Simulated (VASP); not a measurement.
# Cs (I4/mmm) in VASP: single point with LDA

Aim: the single point of Cs with LDA.

All numbers are computed with VASP 6.6.1; they aren't measurements. Logs are shortened: lines on timing, memory, paths and dates and some standing lists are left out, and cuts for length are marked.

## 1. The cell of the first run

It takes space group I4/mmm (No. 139, tetragonal). The conventional cell has a = 5.500 Å, b = 5.500 Å, c = 8.194 Å, α = 90.00°, β = 90.00°, γ = 90.00°.

## 2. Single point, LDA

Input file INCAR:

```
ALGO     = Normal         # electronic algorithm
EDIFF    = 1E-6           # SCF threshold, eV
ENCUT    = 500            # plane-wave cutoff, eV
GGA_COMPAT= F            
ISIF     = 2              # what is computed and relaxed
ISMEAR   = -1             # smearing method
LASPH    = T              # aspherical terms in the spheres
LCHARG   = T              # write CHGCAR
LELF     = T              # ELF
LREAL    = F              # projectors in reciprocal space
LVHAR    = T            
LWAVE    = F              # write WAVECAR
NBANDS   = 10             # bands
NELM     = 120            # most SCF steps
PREC     = Accurate       # precision mode
SIGMA    = 0.05           # smearing width, eV
```

Input file KPOINTS:

```
k-points
0
Gamma
  6 6 6
```

Input file POSCAR:

```
Cs
1.0
   -2.7500754600      2.7500754600      4.0972389800
    2.7500754600     -2.7500754600      4.0972389800
    2.7500754600      2.7500754600     -4.0972389800
Cs
1
Direct
    0.0000000000      0.0000000000      0.0000000000
```

Potentials or basis: VASP PAW LDA potentials, release 64 (Cs_sv).

On the command line:

```bash
$ cat potpaw_LDA.64/Cs_sv/POTCAR > POTCAR
$ mpirun -np 1 vasp_std > vasp.out
```

OUTCAR:

```text
EDIFF = 1E-6
   ENCUT = 500
   ISIF = 2
   ISMEAR = -1
   LASPH = T
   LREAL = F
   NELM = 120
   PREC = Accurate

 ion  position               nearest neighbor table
   1  0.000  0.000  0.000-

  LATTYP: Found a body centered tetragonal cell.
 ALAT       =     5.5001509200
 C/A-ratio  =     1.4898642018

  Lattice vectors:

 A1 = (  -2.7500754600,   2.7500754600,   4.0972389800)
 A2 = (   2.7500754600,  -2.7500754600,   4.0972389800)
 A3 = (   2.7500754600,   2.7500754600,  -4.0972389800)

Analysis of symmetry for initial positions (statically):
=====================================================================
 Subroutine PRICEL returns:
 Original cell was already a primitive cell.

 Routine SETGRP: Setting up the symmetry group for a
 body centered tetragonal supercell.

 Subroutine GETGRP returns: Found 16 space group operations
 (whereof 16 operations were pure point group operations)
 out of a pool of 16 trial point group operations.

The static configuration has the point symmetry D_4h.

Analysis of symmetry for dynamics (positions and initial velocities):
=====================================================================
 Subroutine PRICEL returns:
 Original cell was already a primitive cell.

 Routine SETGRP: Setting up the symmetry group for a
 body centered tetragonal supercell.

 Subroutine GETGRP returns: Found 16 space group operations
 (whereof 16 operations were pure point group operations)
 out of a pool of 16 trial point group operations.

The dynamic configuration has the point symmetry D_4h.

 Subroutine INISYM returns: Found 16 space group operations
 (whereof 16 operations are pure point group operations),
 and found     1 'primitive' translations

----------------------------------------------------------------------------------------

                                     Primitive cell

  volume of cell :     123.9483

  direct lattice vectors                    reciprocal lattice vectors
    -2.750075460  2.750075460  4.097238980     0.000000000  0.181813193  0.122033399
     2.750075460 -2.750075460  4.097238980     0.181813193  0.000000000  0.122033399
     2.750075460  2.750075460 -4.097238980     0.181813193  0.181813193  0.000000000

  length of vectors
     5.649176695  5.649176695  5.649176695     0.218970746  0.218970746  0.257122683

  position of ions in fractional coordinates (direct lattice)
     0.000000000  0.000000000  0.000000000

  ion indices of the primitive-cell ions
   primitive index   ion index
                 1           1

----------------------------------------------------------------------------------------

 KPOINTS: k-points

Automatic generation of k-mesh.
 Grid dimensions read from file:
 generate k-points for:    6    6    6

 Generating k-lattice:

  Cartesian coordinates                     Fractional coordinates (reciprocal lattice)
     0.000000000  0.030302199  0.020338900     0.166666667 -0.000000000  0.000000000
     0.030302199  0.000000000  0.020338900    -0.000000000  0.166666667  0.000000000
     0.030302199  0.030302199  0.000000000     0.000000000  0.000000000  0.166666667

  Length of vectors
     0.036495124  0.036495124  0.042853781

  Shift w.r.t. Gamma in fractional coordinates (k-lattice)
     0.000000000  0.000000000  0.000000000

 Subroutine IBZKPT returns following result:
 ===========================================

 Found     30 irreducible k-points:

 Following reciprocal coordinates:
            Coordinates               Weight
  0.000000  0.000000  0.000000      1.000000
  0.166667 -0.000000  0.000000      8.000000
  0.333333  0.000000  0.000000      8.000000
  0.500000 -0.000000  0.000000      4.000000
  0.166667  0.166667  0.000000      8.000000
  0.333333  0.166667  0.000000     16.000000
[... 16 lines left out ...]
 -0.333333 -0.333333  0.166667      8.000000
 -0.166667 -0.333333  0.166667      8.000000
 [... further k-points ...]
   k-points           NKPTS =     30   k-points in BZ     NKDIM =     30   number of bands    NBANDS=     10
   number of dos      NEDOS =    301   number of ions     NIONS =      1
   total plane-waves  NPLWV =  74088
   dimension x,y,z NGX =    42 NGY =   42 NGZ =   42
   dimension x,y,z NGXF=    84 NGYF=   84 NGZF=   84
   ions per type =               1
   NGX,Y,Z   is equivalent  to a cutoff of  12.36, 12.36, 12.36 a.u.
   NGXF,Y,Z  is equivalent  to a cutoff of  24.72, 24.72, 24.72 a.u.
 SYSTEM =  unknown system
   PREC   = accura    normal or accurate (medium, high low for compatibility)
   ISTART =      0    job   : 0-new  1-cont  2-samecut
   ICHARG =      2    charge: 1-file 2-atom 10-const
   ISPIN  =      1    spin polarized calculation?
   LNONCOLLINEAR =      F non collinear calculations
   LSORBIT =      F    spin-orbit coupling
   LASPH  =      T    aspherical Exc in radial PAW
   ENCUT  =  500.0 eV  36.75 Ry    6.06 a.u.  10.30 10.30 10.30*2*pi/ulx,y,z
   NELM   =    120;   NELMIN=  2; NELMDL= -5     # of ELM steps
   EDIFF  = 0.1E-05   stopping-criterion for ELM
   LREAL  =      F    real-space projection
   EDIFFG = 0.1E-04   stopping-criterion for IOM
   NSW    =      0    number of steps for IOM
   IBRION =     -1    ionic relax: 0-MD 1-quasi-New 2-CG
   NFREE  =      0    steps in history (QN), initial steepest desc. (CG)
   ISIF   =      2    stress and relaxation
   ISYM   =      2    0-nonsym 1-usesym 2-fastsym
   POTIM  = 0.5000    time-step for ionic-motion
   TEBEG  =    0.0;   TEEND  =   0.0 temperature during run
   PSTRESS=    0.0 pullay stress
   NELECT =       9.0000    total number of electrons
   NUPDOWN=      -1.0000    fix difference up-down
   EMIN   =  10.00;   EMAX   =-10.00  energy-range for DOS
   EFERMI =   0.00;   METHOD = LEGACY
   ISMEAR =    -1;   SIGMA  =   0.05  broadening in eV -4-tet -1-fermi 0-gaus
   EFERMI_NEDOS =   21; number of points for ismear=-14 and -15
   IALGO  =     38    algorithm
   IMIX   =      4    mixing-type and parameters
     AMIX     =   0.40;   BMIX     =  1.00
     AMIX_MAG =   1.60;   BMIX_MAG =  1.00
  volume/ion in A,a.u.               =     123.95       836.44
  Fermi-wavevector in a.u.,A,eV,Ry     =   0.682981  1.290648  6.346621  0.466463
  Thomas-Fermi vector in A             =   1.762213
   LORBIT       =      0    0 simple, 1 ext, 2 COOP (PROOUT), +10 PAW based schemes
   GGA     = CA    functional components
   LHFCALC =     F    Hartree Fock is set to
   AEXX    =    0.0000 exact exchange contribution
   IVDW    =     0    specifies the selected vdW correction
   LEPSILON=     F    determine dielectric tensor
   LRPA    =     F    only Hartree local field effects (RPA)
 non-spin polarized calculation
  energy-cutoff  :      500.00
  volume of cell :      123.95
 maximum number of plane-waves:      3167
 NGX is ok and might be reduce to    42

 number of electron       9.0000001 magnetization

 Free energy of the ion-electron system (eV)
  ---------------------------------------------------
  ext. energy  EPLUGINS =         0.00000000
  ---------------------------------------------------
  free energy    TOTEN  =        -0.94720091 eV

  energy without entropy =       -0.93280879  energy(sigma->0) =       -0.94000485

 E-fermi :   0.0894     XC(G=0):  -5.3534

 val. band max:        0.0714985656   @ k =   0.5000  -0.0000   0.0000
 cond. band min:       0.0961692672   @ k =  -0.3333   0.3333   0.1667
 fundamental gap:      0.0246707016
 Fermi energy:         0.0893642977

 k-point     1 :       0.0000    0.0000    0.0000
  band No.  band energies     occupation
      1     -23.7581      2.00000
      2     -10.5055      2.00000
      3     -10.5038      2.00000
      4     -10.5038      2.00000
      5      -1.4970      2.00000
      6       2.3473      0.00000
      7       2.5179      0.00000
      8       2.5179      0.00000
      9       3.2791      0.00000
     10       3.5985      0.00000

 k-point     2 :       0.1667   -0.0000    0.0000
  band No.  band energies     occupation
      1     -23.7570      2.00000
      2     -10.5319      2.00000
      3     -10.5097      2.00000
      4     -10.5065      2.00000
      5      -1.2303      2.00000
      6       2.0388      0.00000
      7       2.4798      0.00000
      8       2.6265      0.00000
      9       3.1922      0.00000
     10       3.4119      0.00000

 k-point     3 :       0.3333    0.0000    0.0000
  band No.  band energies     occupation
      1     -23.7549      2.00000
      2     -10.5858      2.00000
      3     -10.5191      2.00000
      4     -10.5120      2.00000
      5      -0.5346      1.99999
      6       1.3703      0.00000
      7       2.3419      0.00000
      8       2.5626      0.00000
      9       3.6323      0.00000
     10       3.6596      0.00000

 k-point     4 :       0.5000   -0.0000    0.0000
  band No.  band energies     occupation
      1     -23.7538      2.00000
      2     -10.6122      2.00000
      3     -10.5238      2.00000
      4     -10.5147      2.00000
      5       0.0715      1.17678
      6       0.8817      0.00000
      7       2.2250      0.00000
      8       2.4480      0.00000
      9       4.1253      0.00000
     10       4.1567      0.00000

 k-point     5 :       0.1667    0.1667    0.0000
  band No.  band energies     occupation
      1     -23.7556      2.00000
      2     -10.5548      2.00000
      3     -10.5260      2.00000
      4     -10.5122      2.00000
      5      -0.8235      2.00000
      6       1.7469      0.00000
      7       2.2427      0.00000
      8       2.8112      0.00000
      9       2.8320      0.00000
     10       3.7504      0.00000

 k-point     6 :       0.3333    0.1667    0.0000
  band No.  band energies     occupation
      1     -23.7538      2.00000
      2     -10.5911      2.00000
      3     -10.5381      2.00000
      4     -10.5215      2.00000
      5      -0.0607      1.90528
      6       1.2218      0.00000
      7       1.9470      0.00000
      8       2.5363      0.00000
      9       3.5074      0.00000
     10       4.0482      0.00000
[... 183 lines left out ...]
 k-point    21 :      -0.3333    0.5000    0.1667
  band No.  band energies     occupation
      1     -23.7529      2.00000
      2     -10.5870      2.00000
      3     -10.5598      2.00000
      4     -10.5342      2.00000
      5       0.7637      0.00000
      6       0.9158      0.00000
      7       1.5015      0.00000
      8       2.4931      0.00000
      9       3.4928      0.00000
     10       4.2105      0.00000

 k-point    22 :      -0.1667    0.5000    0.1667
  band No.  band energies     occupation
      1     -23.7536      2.00000
      2     -10.5990      2.00000
      3     -10.5384      2.00000
      4     -10.5203      2.00000
      5       0.1628      0.37448
      6       1.0039      0.00000
      7       1.8652      0.00000
      8       2.6586      0.00000
      9       3.6836      0.00000
     10       4.1744      0.00000

 k-point    23 :      -0.3333   -0.3333    0.1667
  band No.  band energies     occupation
      1     -23.7538      2.00000
      2     -10.5807      2.00000
      3     -10.5451      2.00000
      4     -10.5285      2.00000
      5      -0.0090      1.75464
      6       1.4190      0.00000
      7       1.5640      0.00000
      8       2.7892      0.00000
      9       3.4070      0.00000
     10       4.0925      0.00000

 k-point    24 :      -0.1667   -0.3333    0.1667
  band No.  band energies     occupation
      1     -23.7552      2.00000
      2     -10.5671      2.00000
      3     -10.5241      2.00000
      4     -10.5190      2.00000
      5      -0.6237      2.00000
      6       1.5568      0.00000
      7       2.0556      0.00000
      8       2.7988      0.00000
      9       3.1624      0.00000
     10       3.9030      0.00000

 [... further k-points ...]

------------------------ aborting loop because EDIFF is reached ----------------------------------------

  FORCE on cell =-STRESS in cart. coord.  units (eV):
  Direction    XX          YY          ZZ          XY          YZ          ZX
  --------------------------------------------------------------------------------------
  -------------------------------------------------------------------------------------
  Total       -0.3038916     -0.3038916     -0.3168136      0.0000000      0.0000000      0.0000000
  in kB       -3.9281564     -3.9281564     -4.0951878      0.0000000      0.0000000      0.0000000
  external PRESSURE =      -3.9838335 kB  Pullay stress =       0.0000000 kB

 VOLUME and BASIS-vectors are now :
 -----------------------------------------------------------------------------
  energy-cutoff  :      500.00
  volume of cell :      123.95
      direct lattice vectors                 reciprocal lattice vectors
    -2.750075460  2.750075460  4.097238980     0.000000000  0.181813193  0.122033399
     2.750075460 -2.750075460  4.097238980     0.181813193  0.000000000  0.122033399
     2.750075460  2.750075460 -4.097238980     0.181813193  0.181813193  0.000000000

 POSITION                                       TOTAL-FORCE (eV/Angst)
 -----------------------------------------------------------------------------------
      0.00000      0.00000      0.00000         0.000000     -0.000000     -0.000000
 -----------------------------------------------------------------------------------
    total drift:                               -0.000000     -0.000000     -0.000000

  FREE ENERGIE OF THE ION-ELECTRON SYSTEM (eV)
  ---------------------------------------------------
  free  energy   TOTEN  =        -0.9472009099 eV

  energy  without entropy=       -0.9328087918  energy(sigma->0) =       -0.94000485
```

It took 21 s on 1 thread of Intel Xeon 8481C, shared host; peak memory 0.21 GiB.

What came out:

| Quantity | Value |
| --- | --- |
| Free energy | -0.9472 eV |
| Pressure | -0.4 GPa |
| Band gap on the k mesh | zero (an odd number of electrons rules out a gap without spin polarisation) |

Levels at points of the mesh, in eV from the Fermi level:
```csv
k point,band 2,band 3,band 4,band 5,band 6,band 7,band 8,band 9
"(0.00, 0.00, 0.00)",-10.59,-10.59,-10.59,-1.59,2.26,2.43,2.43,3.19
"(0.50, 0.00, 0.00)",-10.70,-10.61,-10.60,-0.02,0.79,2.14,2.36,4.04
"(0.50, 0.50, 0.00)",-10.70,-10.64,-10.63,0.39,1.06,1.47,3.71,3.79
"(0.50, 0.50, 0.50)",-10.69,-10.63,-10.63,0.27,1.14,1.22,3.84,3.99
```

Caveat: spin-orbit coupling is left out, which moves the levels of the heavy elements.

The gap in the log of VASP goes by the Fermi energy; the results here count the filled bands.